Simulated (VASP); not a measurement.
A run of VASP 6.6.1:

INCAR

```
SYSTEM = Na7Fe4O12
ALGO     = Normal         ! electronic algorithm
EDIFF    = 1E-6           ! SCF threshold, eV
ENCUT    = 520            ! plane-wave cutoff, eV
GGA      = PS             ! functional
ISIF     = 2              ! what is computed and relaxed
ISMEAR   = -1             ! smearing method
ISPIN    = 2              ! spin polarisation
LASPH    = .True.         ! aspherical terms in the spheres
LCHARG   = .False.        ! write CHGCAR
LMAXMIX  = 4              ! l up to which the mixer works
LORBIT   = 11             ! projections on sites
LREAL    = Auto         
LWAVE    = .False.        ! write WAVECAR
MAGMOM   = 0 0 0 0 0 0 0 2.5 2.5 2.5 2.5 0 0 0 0 0 0 0 0 0 0 0 0 ! initial moments
NBANDS   = 98             ! bands
NELECT   = 154.0        
NELM     = 150            ! most SCF steps
PREC     = Accurate       ! precision mode
SIGMA    = 0.05           ! smearing width, eV
```

Contents of KPOINTS:

```
k-points
0
Gamma
  1 1 2
  0 0 0
```

POSCAR

```
Na7Fe4O12
1.0
    0.8406060000      4.6435180000      5.4198820000
    0.8406060000     -4.6435180000      5.4198820000
    5.3487960000      0.0000000000      0.0000000000
Na Fe O
7 4 12
Direct
    0.2522686334      0.2662666410      0.8080166335
    0.7314020019      0.3529389487      0.3733917859
    0.3259267462      0.6727112316      0.5544498097
    0.4781672838      0.4765951999      0.0040048130
    0.7686913231      0.7553824482      0.2514312461
    0.1726699638      0.8947517992      0.0167362639
    0.8660321234      0.1430673367     -0.0775417609
    0.4266228142      0.0758973513      0.2425552468
    0.1163538491      0.4375327484      0.2673872032
    0.8615962046      0.5958709506      0.7550193286
    0.5667242722      0.9046361744      0.7444414744
    0.1837938083      0.1436302943      0.2043198759
    0.3846528317      0.3249567133      0.3888347880
    0.1406465548      0.5461580657      0.9356625146
    0.5615289265      0.1219914896      0.9282516359
    0.3573806457      0.9689212922      0.5979668384
    0.9975955905      0.3086136591      0.5804844058
    0.6086019690      0.6692671802      0.6382399938
    0.8197187353      0.8506866351      0.8121542162
    0.6414550822      0.0189098482      0.4009487887
    0.0247074096      0.6359896314      0.4615644536
    0.7852527946      0.4354748891      0.0005513362
    0.4581100252      0.8380805561      0.1181414322
```

Potentials or basis: VASP PAW PBE potentials, release 64 (Na_pv, Fe, O).

Command:

```console
$ cat potpaw_PBE.64/Na_pv/POTCAR potpaw_PBE.64/Fe/POTCAR potpaw_PBE.64/O/POTCAR > POTCAR
$ mpirun -np 1 vasp_std > vasp.out
```

Hardware: 1 thread of AMD EPYC 7R13 (shared host).

Q: Estimate the wall time of this run.

A: It took 11 min on 1 thread of AMD EPYC 7R13, on a shared host, peak memory 0.42 GiB. Counts: scf iterations 30, k points 2.
